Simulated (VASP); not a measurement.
# NbSi7O16 (a cell with a defect) in VASP: settings compared

Aim: see how the results for NbSi7O16 (a cell with a defect) move with the level of theory and the settings. Levels: PBE, LDA. Tasks: single point.

Everything below comes from runs of VASP 6.6.1. Logs are shortened: lines on timing, memory, paths and dates and some standing lists are left out, and cuts for length are marked.

## 1. The cell of the first run

The cell holds a defect, 24 atoms: a = 8.726 Å, b = 8.726 Å, c = 7.186 Å, α = 65.69°, β = 65.69°, γ = 48.63°.

## 2. Single point, PBE, collinear spin

INCAR

```
SYSTEM = NbSi7O16
  ALGO = Normal
  EDIFF = 1E-6
  ENCUT = 520
  GGA = PE
  GGA_COMPAT = .False.
  ISIF = 2
  ISMEAR = -1
  ISPIN = 2
  LASPH = .True.
  LCHARG = .False.
  LMAXMIX = 4
  LORBIT = 11
  LREAL = .False.
  LWAVE = .False.
  MAGMOM = 0 0 0 0 0 0 0 0.4 0 0 0.01 0 0 0 0 0.02 0 0.01 0 0 0.02 0 0 0
  NBANDS = 90
  NELM = 200
  NUPDOWN = 1.0
  PREC = Accurate
  SIGMA = 0.01
```

KPOINTS

```
k-points
0
Gamma
  1 1 1
  0 0 0
```

POSCAR

```
NbSi7O16
1.0
    0.0000000000      5.0813926894      7.0944098913
    5.0813926894      0.0000000000      7.0944098913
    5.0813926894      5.0813926894      0.0000000000
Si Nb O
7 1 16
Direct
    0.2458431338      0.2474095334      0.4522313678
    0.7501671098      0.7545732620      0.9463502748
    0.0431364077      0.6826773810      0.1625008623
    0.5829014097      0.1642925830      0.5990809075
    0.4135994590      0.8369804801      0.3474632827
    0.9528216527      0.3189686394      0.8898383311
   -0.0018278787      0.0004882142      0.3090735870
    0.4979584885      0.5010799138      0.7889059179
    0.1269292031      0.2121772972      0.6913742334
    0.5517268453      0.7695681183      0.1229404797
    0.4423968722      0.3475184310      0.7312055180
    0.9532466476      0.8588831598      0.2810440572
    0.4436043570      0.2336158538      0.4453329275
    0.8687610774      0.7904319266      1.0311076493
    0.2048436694      0.8468399698      0.4103197218
    0.7287209298      0.3832124932      0.8985818863
    0.0431189455      0.1414294707      0.0939074049
    0.5550928435      0.6525660061      0.5212100536
    0.3411189458      0.0652068871      0.3393690910
    0.9214699554      0.5274787609      0.8813889707
    0.2669434202      0.6194265676      1.0111829525
    0.7915888009      0.1545876545      0.4630276549
    0.0748309997      0.4734398352      0.3298325331
    0.6559456196      0.9352994519      0.7453601750
```

Potentials or basis: VASP PAW PBE potentials, release 64 (Si, Nb_sv, O).

The run is started by

```bash
$ cat potpaw_PBE.64/Si/POTCAR potpaw_PBE.64/Nb_sv/POTCAR potpaw_PBE.64/O/POTCAR > POTCAR
$ mpirun -np 1 vasp_gam > vasp.out
```

OUTCAR:

```text
SYSTEM = NbSi7O16
   EDIFF = 1E-6
   ENCUT = 520
   GGA = PE
   ISIF = 2
   ISMEAR = -1
   ISPIN = 2
   LASPH = .True.
   LORBIT = 11
   LREAL = .False.
   NELM = 200
   NUPDOWN = 1.0
   PREC = Accurate

 ion  position               nearest neighbor table
   1  0.246  0.247  0.452-  19 1.62   9 1.63  23 1.63  13 1.63   4 3.07   3 3.09   6 3.11
   2  0.750  0.755  0.946-  24 1.62  14 1.63  20 1.63  10 1.63   5 3.07   6 3.09   3 3.11   4 3.15

   3  0.043  0.683  0.163-  21 1.62  12 1.62  14 1.63  23 1.63   1 3.09   7 3.10   2 3.11
   4  0.583  0.164  0.599-  24 1.63  13 1.63  11 1.63  22 1.64   7 2.98   1 3.07   2 3.15
   5  0.414  0.837  0.347-  19 1.62  10 1.63  18 1.63  15 1.64   7 2.99   2 3.07
   6  0.953  0.319  0.890-  16 1.62  17 1.62   9 1.63  20 1.63   2 3.09   7 3.10   1 3.11
   7  0.998  0.000  0.309-  17 1.62  12 1.62  22 1.63  15 1.63   4 2.98   5 2.99   3 3.10   6 3.10

   8  0.498  0.501  0.789-  16 1.91  21 1.91  18 1.92  11 1.92
   9  0.127  0.212  0.691-   1 1.63   6 1.63
  10  0.552  0.770  0.123-   5 1.63   2 1.63
  11  0.442  0.348  0.731-   4 1.63   8 1.92
  12  0.953  0.859  0.281-   7 1.62   3 1.62
  13  0.444  0.234  0.445-   4 1.63   1 1.63
  14  0.869  0.790  0.031-   2 1.63   3 1.63
[... 8 lines left out ...]
  23  0.075  0.473  0.330-   1 1.63   3 1.63
  24  0.656  0.935  0.745-   2 1.62   4 1.63

  LATTYP: Found a body centered tetragonal cell.
 ALAT       =     7.1861744571
 C/A-ratio  =     1.9744608021

  Lattice vectors:

 A1 = (  -5.0813926894,   0.0000000000,   7.0944098913)
 A2 = (   5.0813926894,   0.0000000000,   7.0944098913)
 A3 = (   0.0000000000,   5.0813926894,  -7.0944098913)

Analysis of symmetry for initial positions (statically):
=====================================================================
 Subroutine PRICEL returns:
 Original cell was already a primitive cell.

 Routine SETGRP: Setting up the symmetry group for a
 body centered tetragonal supercell.

 Subroutine GETGRP returns: Found  1 space group operations
 (whereof  1 operations were pure point group operations)
 out of a pool of 16 trial point group operations.

The static configuration has the point symmetry C_1 .

Analysis of symmetry for dynamics (positions and initial velocities):
=====================================================================
 Subroutine PRICEL returns:
 Original cell was already a primitive cell.

 Routine SETGRP: Setting up the symmetry group for a
 body centered tetragonal supercell.

 Subroutine GETGRP returns: Found  1 space group operations
 (whereof  1 operations were pure point group operations)
 out of a pool of 16 trial point group operations.

The dynamic configuration has the point symmetry C_1 .

Analysis of structural, dynamic, and magnetic symmetry:
=====================================================================
 Subroutine PRICEL returns:
 Original cell was already a primitive cell.

 Routine SETGRP: Setting up the symmetry group for a
 body centered tetragonal supercell.

 Subroutine GETGRP returns: Found  1 space group operations
 (whereof  1 operations were pure point group operations)
 out of a pool of 16 trial point group operations.

The overall configuration has the point symmetry C_1 .

 Subroutine INISYM returns: Found  1 space group operations
 (whereof  1 operations are pure point group operations),
 and found     1 'primitive' translations

----------------------------------------------------------------------------------------

                                     Primitive cell

  volume of cell :     366.3632

  direct lattice vectors                    reciprocal lattice vectors
     0.000000000  5.081392689  7.094409891    -0.098398221  0.098398221  0.070478025
     5.081392689  0.000000000  7.094409891     0.098398221 -0.098398221  0.070478025
     5.081392689  5.081392689  0.000000000     0.098398221  0.098398221 -0.070478025

  length of vectors
     8.726465686  8.726465686  7.186174457     0.155985806  0.155985806  0.155985806

  position of ions in fractional coordinates (direct lattice)
     0.245843134  0.247409533  0.452231368
[... 81 lines left out ...]
   number of dos      NEDOS =    301   number of ions     NIONS =     24
   total plane-waves  NPLWV = 264600
   dimension x,y,z NGX =    70 NGY =   70 NGZ =   54
   dimension x,y,z NGXF=   140 NGYF=  140 NGZF=  108
   ions per type =               7   1  16
   NGX,Y,Z   is equivalent  to a cutoff of  13.34, 13.34, 12.49 a.u.
   NGXF,Y,Z  is equivalent  to a cutoff of  26.67, 26.67, 24.98 a.u.
 SYSTEM =  NbSi7O16
   PREC   = accura    normal or accurate (medium, high low for compatibility)
   ISTART =      0    job   : 0-new  1-cont  2-samecut
   ICHARG =      2    charge: 1-file 2-atom 10-const
   ISPIN  =      2    spin polarized calculation?
   LNONCOLLINEAR =      F non collinear calculations
   LSORBIT =      F    spin-orbit coupling
   LASPH  =      T    aspherical Exc in radial PAW
   ENCUT  =  520.0 eV  38.22 Ry    6.18 a.u.  16.23 16.23 13.36*2*pi/ulx,y,z
   NELM   =    200;   NELMIN=  2; NELMDL= -5     # of ELM steps
   EDIFF  = 0.1E-05   stopping-criterion for ELM
   LREAL  =      F    real-space projection
   EDIFFG = 0.1E-04   stopping-criterion for IOM
   NSW    =      0    number of steps for IOM
   IBRION =     -1    ionic relax: 0-MD 1-quasi-New 2-CG
   NFREE  =      0    steps in history (QN), initial steepest desc. (CG)
   ISIF   =      2    stress and relaxation
   ISYM   =      2    0-nonsym 1-usesym 2-fastsym
   POTIM  = 0.5000    time-step for ionic-motion
   TEBEG  =    0.0;   TEEND  =   0.0 temperature during run
   PSTRESS=    0.0 pullay stress
   NELECT =     137.0000    total number of electrons
   NUPDOWN=       1.0000    fix difference up-down
   EMIN   =  10.00;   EMAX   =-10.00  energy-range for DOS
   EFERMI =   0.00;   METHOD = LEGACY
   ISMEAR =    -1;   SIGMA  =   0.01  broadening in eV -4-tet -1-fermi 0-gaus
   EFERMI_NEDOS =   21; number of points for ismear=-14 and -15
   IALGO  =     38    algorithm
   IMIX   =      4    mixing-type and parameters
     AMIX     =   0.40;   BMIX     =  1.00
     AMIX_MAG =   1.60;   BMIX_MAG =  1.00
  volume/ion in A,a.u.               =      15.27       103.01
  Fermi-wavevector in a.u.,A,eV,Ry     =   1.179445  2.228828 18.926941  1.391091
  Thomas-Fermi vector in A             =   2.315756
   LORBIT       =     11    0 simple, 1 ext, 2 COOP (PROOUT), +10 PAW based schemes
   GGA     = PE    functional components
   LHFCALC =     F    Hartree Fock is set to
   AEXX    =    0.0000 exact exchange contribution
   IVDW    =     0    specifies the selected vdW correction
   LEPSILON=     F    determine dielectric tensor
   LRPA    =     F    only Hartree local field effects (RPA)
 spin polarized calculation
  energy-cutoff  :      520.00
  volume of cell :      366.36
 maximum number of plane-waves:      4932
 NGX is ok and might be reduce to    70

 number of electron     137.0000001 magnetization       1.0000362

 Free energy of the ion-electron system (eV)
  ---------------------------------------------------
  ext. energy  EPLUGINS =         0.00000000
  ---------------------------------------------------
  free energy    TOTEN  =      -192.17496932 eV

  energy without entropy =     -192.17496932  energy(sigma->0) =     -192.17496932

 E-fermi :   0.2647     XC(G=0):  -8.3243

 val. band max:        3.8531039630   @ k =   0.0000   0.0000   0.0000
 cond. band min:       4.6865296692   @ k =   0.0000   0.0000   0.0000
 fundamental gap:      0.8334257062
 Fermi energy:         4.2489679472

 spin component 1

 k-point     1 :       0.0000    0.0000    0.0000
  band No.  band energies     occupation
      1     -53.5203      1.00000
      2     -29.9243      1.00000
      3     -29.8917      1.00000
      4     -29.5554      1.00000
      5     -19.2192      1.00000
      6     -18.4560      1.00000
[... 72 lines left out ...]
     79       9.0457      0.00000
     80       9.2009      0.00000
 Fermi energy:         0.2646980240

 spin component 2

 k-point     1 :       0.0000    0.0000    0.0000
  band No.  band energies     occupation
      1     -53.0591      1.00000
      2     -29.6318      1.00000
      3     -29.4829      1.00000
      4     -28.7338      1.00000
      5     -19.2162      1.00000
      6     -18.4545      1.00000
[... 72 lines left out ...]
     79       9.0557      0.00000
     80       9.2171      0.00000
 [bands above 80 left out]

------------------------ aborting loop because EDIFF is reached ----------------------------------------

  FORCE on cell =-STRESS in cart. coord.  units (eV):
  Direction    XX          YY          ZZ          XY          YZ          ZX
  --------------------------------------------------------------------------------------
  -------------------------------------------------------------------------------------
  Total        2.4237912      2.2738327      5.2318037      3.1816986      0.7467853     -0.8071669
  in kB       10.5997101      9.9439126     22.8796953     13.9141870      3.2658374     -3.5298980
  external PRESSURE =      14.4744394 kB  Pullay stress =       0.0000000 kB

 VOLUME and BASIS-vectors are now :
 -----------------------------------------------------------------------------
  energy-cutoff  :      520.00
  volume of cell :      366.36
      direct lattice vectors                 reciprocal lattice vectors
     0.000000000  5.081392689  7.094409891    -0.098398221  0.098398221  0.070478025
     5.081392689  0.000000000  7.094409891     0.098398221 -0.098398221  0.070478025
     5.081392689  5.081392689  0.000000000     0.098398221  0.098398221 -0.070478025

 POSITION                                       TOTAL-FORCE (eV/Angst)
 -----------------------------------------------------------------------------------
      3.55515      3.54719      3.49934        -0.028862     -0.022792     -0.008615
      8.64306      8.62067     10.67524        -0.019678     -0.012615      0.002925
      4.29468      1.04492      5.14922         0.054522     -0.040011     -0.035270
      3.87900      6.00612      5.30090        -0.048179     -0.041521     -0.000531
      6.01862      3.86726      8.87213        -0.032828     -0.053814      0.001930
      6.14242      9.36328      9.02260        -0.027790      0.056676      0.036429
[... 16 lines left out ...]
      4.08174      2.05625      3.88966        -0.007602      0.022148      0.009056
      8.54009      7.12059     11.28894         0.014347      0.003602      0.007011
 -----------------------------------------------------------------------------------
    total drift:                               -0.001536     -0.000174      0.001191

  FREE ENERGIE OF THE ION-ELECTRON SYSTEM (eV)
  ---------------------------------------------------
  free  energy   TOTEN  =      -192.1749693155 eV

  energy  without entropy=     -192.1749693155  energy(sigma->0) =     -192.17496932

 total charge

# of ion       s       p       d       tot
------------------------------------------
    1        0.638   0.978   0.000   1.616
    2        0.638   0.978   0.000   1.617
    3        0.642   0.985   0.000   1.626
    4        0.645   0.983   0.000   1.628
    5        0.645   0.984   0.000   1.629
    6        0.642   0.985   0.000   1.627
[... 16 lines left out ...]
   23        1.548   3.682   0.000   5.230
   24        1.546   3.693   0.000   5.239
--------------------------------------------------
tot         31.520  71.545   2.310 105.375

 magnetization (x)

# of ion       s       p       d       tot
------------------------------------------
    1       -0.000  -0.000   0.000  -0.000
    2       -0.000  -0.000   0.000  -0.000
    3        0.000   0.001   0.000   0.001
    4        0.000   0.001   0.000   0.002
    5        0.000   0.001   0.000   0.002
    6        0.000   0.001   0.000   0.001
[... 16 lines left out ...]
   23        0.001   0.001   0.000   0.002
   24        0.000   0.000   0.000   0.000
--------------------------------------------------
tot          0.027   0.071   0.642   0.740
```

Run time: 2.8 min. Hardware: 1 thread of Intel Xeon 8481C, shared host; peak memory 0.75 GiB.

What came out:

- Free energy: -192.1750 eV
- Pressure: 1.4 GPa
- Largest force: 0.144 eV/Å
- Net moment: 1.00 μB per cell
- Site moments: Si -0.00, +0.00 (each value once); Nb +0.67; O +0.00, +0.01, +0.02 (each value once) μB
- Valence electrons inside the program's atomic spheres: Si 1.62, 1.63 (each value once); Nb 10.58; O 5.24, 5.23, 5.14, 5.22, 5.16 (each value once)

Forces on the atoms (eV/Å):
```
Si  -0.029 -0.023 -0.009
Si  -0.020 -0.013  0.003
Si   0.055 -0.040 -0.035
Si  -0.048 -0.042 -0.001
Si  -0.033 -0.054  0.002
Si  -0.028  0.057  0.036
Si  -0.002  0.007 -0.007
Nb   0.043  0.058 -0.010
O    0.026 -0.004  0.000
O    0.029  0.014  0.010
O    0.070  0.004  0.091
O   -0.024 -0.004  0.002
O    0.018  0.044 -0.012
O    0.005  0.032  0.009
O    0.007  0.016  0.014
O    0.020 -0.130 -0.060
O    0.000 -0.027  0.005
O    0.009  0.067 -0.096
O    0.011  0.004  0.003
O    0.003 -0.011 -0.002
O   -0.131  0.016  0.059
O    0.011  0.002 -0.019
O   -0.008  0.022  0.009
O    0.014  0.004  0.007
```

Caveat: the k points lie up to 0.98 Å⁻¹ apart, too coarse for converged energies, forces and pressures; the total moment is fixed, so each spin has its own Fermi level and the state may be an excited one.

## 3. Single point, LDA

INCAR

```
PREC = Accurate
ENCUT = 520
EDIFF = 1E-6
ISMEAR = -1
SIGMA = 0.01
LREAL = F
LASPH = T
NELM = 120
ALGO = Normal
ISIF = 2
LWAVE = F
LCHARG = F
GGA = CA
NBANDS = 86
NELECT = 136.0
GGA_COMPAT = F
```

KPOINTS

```
Automatic mesh
0
Gamma
  1 1 1
  0.25 0.25 0.25
```

POSCAR

```
NbSi7O16
1.0
    0.0000000000      5.0813926894      7.0944098913
    5.0813926894      0.0000000000      7.0944098913
    5.0813926894      5.0813926894      0.0000000000
Si Nb O
7 1 16
Direct
    0.2488346590      0.2507519800      0.4482746638
    0.7502850132      0.7478945859      0.9489490061
    0.0428167033      0.6893119449      0.1525826068
    0.5893893217      0.1542200762      0.6063947392
    0.4101106300      0.8439453914      0.3512742423
    0.9564717592      0.3089648242      0.8863955062
   -0.0002253783     -0.0011639625      0.3081425621
    0.4997645334      0.4990936198      0.7989076999
    0.1178406658      0.2153536199      0.6796651690
    0.5668998258      0.7499665253      0.1436157634
    0.4750754593      0.3220464268      0.7561790113
    0.9533244739      0.8594006654      0.2773582507
    0.4309793971      0.2500147850      0.4625678456
    0.8798918807      0.7846193165      1.0145887205
    0.2050845211      0.8504557299      0.4100326532
    0.7352141036      0.3522086758      0.9018359621
    0.0470395627      0.1367852781      0.0905022824
    0.5256624134      0.6746603092      0.5534399674
    0.3559161454      0.0652661569      0.3330893934
    0.9073484507      0.5260199379      0.8755213162
    0.2633295537      0.6474438420      0.9889696323
    0.7938832501      0.1484573015      0.4657959513
    0.0932158651      0.4710316789      0.3074239854
    0.6445406181      0.9319382677      0.7539016748
```

Potentials or basis: VASP PAW LDA potentials, release 64 (Si, Nb_sv, O).

The run is started by

```bash
$ cat potpaw_LDA.64/Si/POTCAR potpaw_LDA.64/Nb_sv/POTCAR potpaw_LDA.64/O/POTCAR > POTCAR
$ mpirun -np 1 vasp_std > vasp.out
```

Wall time 5.2 min (1 thread of Intel Xeon (Emerald Rapids), shared host); peak memory 0.47 GiB.

It converged, with:

```
Free energy   : -213.6512 eV
Largest force : 0.436 eV/Å
```

Forces in eV/Å, atoms in the order of the input:
```
Si  -0.041 -0.033 -0.003
Si  -0.030 -0.026 -0.001
Si   0.022 -0.045 -0.014
Si   0.006 -0.031 -0.007
Si  -0.039 -0.004 -0.001
Si  -0.038  0.032  0.019
Si   0.022  0.023 -0.004
Nb   0.000 -0.019  0.004
O    0.189 -0.100  0.254
O    0.181  0.078  0.298
O   -0.134  0.063  0.401
O   -0.186  0.069  0.277
O    0.065  0.190 -0.302
O   -0.107  0.193 -0.249
O   -0.027 -0.233  0.332
O   -0.015 -0.221  0.205
O    0.083 -0.188 -0.267
O    0.072 -0.116 -0.414
O    0.168  0.145 -0.226
O    0.158 -0.063 -0.276
O   -0.223 -0.013 -0.216
O   -0.252 -0.024 -0.339
O   -0.030  0.157  0.284
O    0.156  0.167  0.245
```

Levels at points of the mesh, in eV from the Fermi level:
| k point | band 65 | band 66 | band 67 | band 68 | band 69 | band 70 | band 71 | band 72 |
| --- | --- | --- | --- | --- | --- | --- | --- | --- |
| (0.25, 0.25, 0.25) | -0.65 | -0.51 | -0.48 | -0.28 | 3.92 | 4.05 | 5.17 | 5.43 |

Caveat: the cell carries a net charge on a neutralising background, which shifts energy and pressure; the cell is charged against a uniform background, so pressure and absolute levels hang on convention.
